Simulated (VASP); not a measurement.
# BAs (F-43m) in VASP: single point with PBE

Aim: the single point of BAs with PBE.

Everything below comes from runs of VASP 6.6.1. Logs are shortened: lines on timing, memory, paths and dates and some standing lists are left out, and cuts for length are marked.

## (1) The cell of the first run

It takes space group F-43m (No. 216, cubic). Conventional cell: a = 4.777 Å, b = 4.777 Å, c = 4.777 Å, α = 90.00°, β = 90.00°, γ = 90.00°. Within 2.7 Å of B (site symmetry -43m) lie 4 As at 2.07 Å. As (site symmetry -43m) has 4 B at 2.07 Å within 2.7 Å.

## (2) Single point, PBE, non-collinear spin, zero start, spin-orbit coupling

The input, INCAR:

```
PREC = Accurate ; ENCUT = 520
EDIFF = 1E-7 ; ISMEAR = 0
SIGMA = 0.05 ; LREAL = F
LASPH = T ; NELM = 150
ALGO = Normal ; ISIF = 2
LWAVE = F ; LCHARG = F
LNONCOLLINEAR = T ; MAGMOM = 0 0 0 0 0 0
LORBIT = 11 ; LSORBIT = T
GGA_COMPAT = F ; LORBMOM = T
GGA = PE ; NBANDS = 20
```

The input, KPOINTS:

```
regular mesh
0
Gamma
  14 14 14
```

The input, POSCAR:

```
BAs
1.0
    0.0000000000      2.3885000000      2.3885000000
    2.3885000000      0.0000000000      2.3885000000
    2.3885000000      2.3885000000      0.0000000000
B As
1 1
Direct
    0.0000000000      0.0000000000      0.0000000000
    0.7500000000      0.7500000000      0.7500000000
```

Potentials or basis: VASP PAW PBE potentials, release 64 (B, As).

Run with:

```
> cat potpaw_PBE.64/B/POTCAR potpaw_PBE.64/As/POTCAR > POTCAR
> mpirun -np 1 vasp_ncl > vasp.out
```

OUTCAR:

```text
PREC = Accurate
   ENCUT = 520
   EDIFF = 1E-7
   ISMEAR = 0
   LREAL = F
   LASPH = T
   NELM = 150
   ISIF = 2
   LNONCOLLINEAR = T
   LORBIT = 11
   LSORBIT = T
   GGA = PE

 ion  position               nearest neighbor table
   1  0.000  0.000  0.000-   2 2.07   2 2.07   2 2.07   2 2.07
   2  0.750  0.750  0.750-   1 2.07   1 2.07   1 2.07   1 2.07

  LATTYP: Found a face centered cubic cell.
 ALAT       =     4.7770000000

  Lattice vectors:

 A1 = (   0.0000000000,   2.3885000000,   2.3885000000)
 A2 = (   2.3885000000,   0.0000000000,   2.3885000000)
 A3 = (   2.3885000000,   2.3885000000,   0.0000000000)

Analysis of symmetry for initial positions (statically):
=====================================================================
 Subroutine PRICEL returns:
 Original cell was already a primitive cell.

 Routine SETGRP: Setting up the symmetry group for a
 face centered cubic supercell.

 Subroutine GETGRP returns: Found 24 space group operations
 (whereof 24 operations were pure point group operations)
 out of a pool of 48 trial point group operations.

The static configuration has the point symmetry T_d .

Analysis of symmetry for dynamics (positions and initial velocities):
=====================================================================
 Subroutine PRICEL returns:
 Original cell was already a primitive cell.

 Routine SETGRP: Setting up the symmetry group for a
 face centered cubic supercell.

 Subroutine GETGRP returns: Found 24 space group operations
 (whereof 24 operations were pure point group operations)
 out of a pool of 48 trial point group operations.

The dynamic configuration has the point symmetry T_d .

Analysis of structural, dynamic, and magnetic symmetry:
=====================================================================
 Subroutine PRICEL returns:
 Original cell was already a primitive cell.

 Routine SETGRP: Setting up the symmetry group for a
 face centered cubic supercell.

 Subroutine GETGRP returns: Found 24 space group operations
 (whereof 24 operations were pure point group operations)
 out of a pool of 48 trial point group operations.

The overall configuration has the point symmetry T_d .

 Subroutine INISYM returns: Found 24 space group operations
 (whereof 24 operations are pure point group operations),
 and found     1 'primitive' translations

----------------------------------------------------------------------------------------

                                     Primitive cell

  volume of cell :      27.2525

  direct lattice vectors                    reciprocal lattice vectors
     0.000000000  2.388500000  2.388500000    -0.209336404  0.209336404  0.209336404
     2.388500000  0.000000000  2.388500000     0.209336404 -0.209336404  0.209336404
     2.388500000  2.388500000  0.000000000     0.209336404  0.209336404 -0.209336404

  length of vectors
     3.377849094  3.377849094  3.377849094     0.362581287  0.362581287  0.362581287

  position of ions in fractional coordinates (direct lattice)
     0.000000000  0.000000000  0.000000000
     0.750000000  0.750000000  0.750000000

  ion indices of the primitive-cell ions
   primitive index   ion index
                 1           1
                 2           2

----------------------------------------------------------------------------------------

 KPOINTS: regular mesh

Automatic generation of k-mesh.
 Grid dimensions read from file:
 generate k-points for:   14   14   14

 Generating k-lattice:

  Cartesian coordinates                     Fractional coordinates (reciprocal lattice)
    -0.014952600  0.014952600  0.014952600     0.071428571  0.000000000  0.000000000
[... 98 lines left out ...]

 number of electron       8.0000000 magnetization       0.0000000      0.0000000      0.0000000

 number of electron       8.0000000 magnetization       0.0000000      0.0000000     -0.0000000

 number of electron       8.0000000 magnetization      -0.0000000      0.0000000     -0.0000000

 Free energy of the ion-electron system (eV)
  ---------------------------------------------------
  ext. energy  EPLUGINS =         0.00000000
  ---------------------------------------------------
  free energy    TOTEN  =       -11.41734241 eV

  energy without entropy =      -11.41734241  energy(sigma->0) =      -11.41734241

 E-fermi :   6.4578     XC(G=0): -10.5842

 val. band max:        6.1899557870   @ k =   0.0000   0.0000   0.0000
 cond. band min:       7.3228540781   @ k =   0.4286   0.4286   0.0000
 fundamental gap:      1.1328982912
 Fermi energy:         6.4578160517

 k-point     1 :       0.0000    0.0000    0.0000
  band No.  band energies     occupation
      1      -9.2745      1.00000
      2      -9.2745      1.00000
      3       5.9858      1.00000
      4       5.9858      1.00000
      5       6.1900      1.00000
      6       6.1900      1.00000
[... 541 lines left out ...]
     19      19.2292      0.00000
     20      19.2588      0.00000

 [... further k-points ...]

------------------------ aborting loop because EDIFF is reached ----------------------------------------

  FORCE on cell =-STRESS in cart. coord.  units (eV):
  Direction    XX          YY          ZZ          XY          YZ          ZX
  --------------------------------------------------------------------------------------
  -------------------------------------------------------------------------------------
  Total        0.5837645      0.5837645      0.5837645      0.0000000     -0.0000000     -0.0000000
  in kB       34.3196233     34.3196233     34.3196233      0.0000000     -0.0000000     -0.0000000
  external PRESSURE =      34.3196233 kB  Pullay stress =       0.0000000 kB

 VOLUME and BASIS-vectors are now :
 -----------------------------------------------------------------------------
  energy-cutoff  :      520.00
  volume of cell :       27.25
      direct lattice vectors                 reciprocal lattice vectors
     0.000000000  2.388500000  2.388500000    -0.209336404  0.209336404  0.209336404
     2.388500000  0.000000000  2.388500000     0.209336404 -0.209336404  0.209336404
     2.388500000  2.388500000  0.000000000     0.209336404  0.209336404 -0.209336404

 POSITION                                       TOTAL-FORCE (eV/Angst)
 -----------------------------------------------------------------------------------
      0.00000      0.00000      0.00000        -0.000000      0.000000      0.000000
      3.58275      3.58275      3.58275         0.000000     -0.000000     -0.000000
 -----------------------------------------------------------------------------------
    total drift:                                0.000000      0.000000      0.000000

  FREE ENERGIE OF THE ION-ELECTRON SYSTEM (eV)
  ---------------------------------------------------
  free  energy   TOTEN  =       -11.4173424097 eV

  energy  without entropy=      -11.4173424097  energy(sigma->0) =      -11.41734241

 orbital moment (x)

 # of ion     p       d       tot
 ----------------------------------------
  1         0.000   0.000   0.000
  2        -0.000  -0.000  -0.000
 ----------------------------------------
            0.000  -0.000   0.000

 orbital moment (y)

 # of ion     p       d       tot
 ----------------------------------------
  1        -0.000   0.000  -0.000
  2        -0.000   0.000  -0.000
 ----------------------------------------
           -0.000   0.000  -0.000

 orbital moment (z)

 # of ion     p       d       tot
 ----------------------------------------
  1        -0.000   0.000  -0.000
  2         0.000  -0.000  -0.000
 ----------------------------------------
           -0.000  -0.000  -0.000

 Spin-Orbit-Coupling matrix elements

 Ion:    1  E_soc:     -0.0000101
 l=   1
     0.0000000    -0.0000017    -0.0000017
    -0.0000017     0.0000000    -0.0000017
    -0.0000017    -0.0000017     0.0000000
 l=   2
     0.0000000     0.0000000     0.0000000     0.0000000     0.0000000
     0.0000000     0.0000000     0.0000000     0.0000000     0.0000000
     0.0000000     0.0000000     0.0000000     0.0000000     0.0000000
     0.0000000     0.0000000     0.0000000     0.0000000     0.0000000
     0.0000000     0.0000000     0.0000000     0.0000000     0.0000000
 l=   3
     0.0000000     0.0000000     0.0000000     0.0000000     0.0000000     0.0000000     0.0000000
     0.0000000     0.0000000     0.0000000     0.0000000     0.0000000     0.0000000     0.0000000
     0.0000000     0.0000000     0.0000000     0.0000000     0.0000000     0.0000000     0.0000000
     0.0000000     0.0000000     0.0000000     0.0000000     0.0000000     0.0000000     0.0000000
     0.0000000     0.0000000     0.0000000     0.0000000     0.0000000     0.0000000     0.0000000
     0.0000000     0.0000000     0.0000000     0.0000000     0.0000000     0.0000000     0.0000000
     0.0000000     0.0000000     0.0000000     0.0000000     0.0000000     0.0000000     0.0000000

 Ion:    2  E_soc:     -0.0212447
 l=   1
     0.0000000    -0.0035150    -0.0035150
    -0.0035150     0.0000000    -0.0035150
    -0.0035150    -0.0035150     0.0000000
 l=   2
     0.0000000    -0.0000130     0.0000000    -0.0000130    -0.0000128
    -0.0000130     0.0000000    -0.0000096    -0.0000130    -0.0000032
     0.0000000    -0.0000096     0.0000000    -0.0000096     0.0000000
    -0.0000130    -0.0000130    -0.0000096     0.0000000    -0.0000032
    -0.0000128    -0.0000032     0.0000000    -0.0000032     0.0000000
 l=   3
     0.0000000     0.0000000     0.0000000     0.0000000     0.0000000     0.0000000     0.0000000
     0.0000000     0.0000000     0.0000000     0.0000000     0.0000000     0.0000000     0.0000000
     0.0000000     0.0000000     0.0000000     0.0000000     0.0000000     0.0000000     0.0000000
     0.0000000     0.0000000     0.0000000     0.0000000     0.0000000     0.0000000     0.0000000
     0.0000000     0.0000000     0.0000000     0.0000000     0.0000000     0.0000000     0.0000000
     0.0000000     0.0000000     0.0000000     0.0000000     0.0000000     0.0000000     0.0000000
     0.0000000     0.0000000     0.0000000     0.0000000     0.0000000     0.0000000     0.0000000

 total charge

# of ion       s       p       d       tot
------------------------------------------
    1        0.660   1.180   0.000   1.840
    2        1.172   1.662   0.089   2.924
--------------------------------------------------
tot          1.832   2.842   0.089   4.764

 magnetization (x)

# of ion       s       p       d       tot
------------------------------------------
    1       -0.000   0.000   0.000  -0.000
    2       -0.000  -0.000   0.000   0.000
--------------------------------------------------
tot         -0.000   0.000   0.000  -0.000

 magnetization (y)

# of ion       s       p       d       tot
------------------------------------------
    1       -0.000  -0.000   0.000  -0.000
    2        0.000  -0.000   0.000   0.000
--------------------------------------------------
tot         -0.000  -0.000   0.000  -0.000

 magnetization (z)

# of ion       s       p       d       tot
------------------------------------------
    1       -0.000  -0.000   0.000  -0.000
    2        0.000   0.000   0.000   0.000
--------------------------------------------------
tot         -0.000  -0.000   0.000  -0.000
```

Wall time 4.5 min (1 thread of Intel Xeon Platinum 8259CL at 2.50GHz (Skylake/Cascade Lake), shared host); peak memory 0.33 GiB.

What came out:

* Free energy: -11.4173 eV
* Pressure: 3.4 GPa
* Net moment: 0.00 μB per cell
* Valence electrons inside the program's atomic spheres: B 1.84; As 2.92

Moments on the atoms (μB; x, y, z):
```
B   0.00 0.00 0.00
As  0.00 0.00 0.00
```

Caveat: the cell stands under pressure.
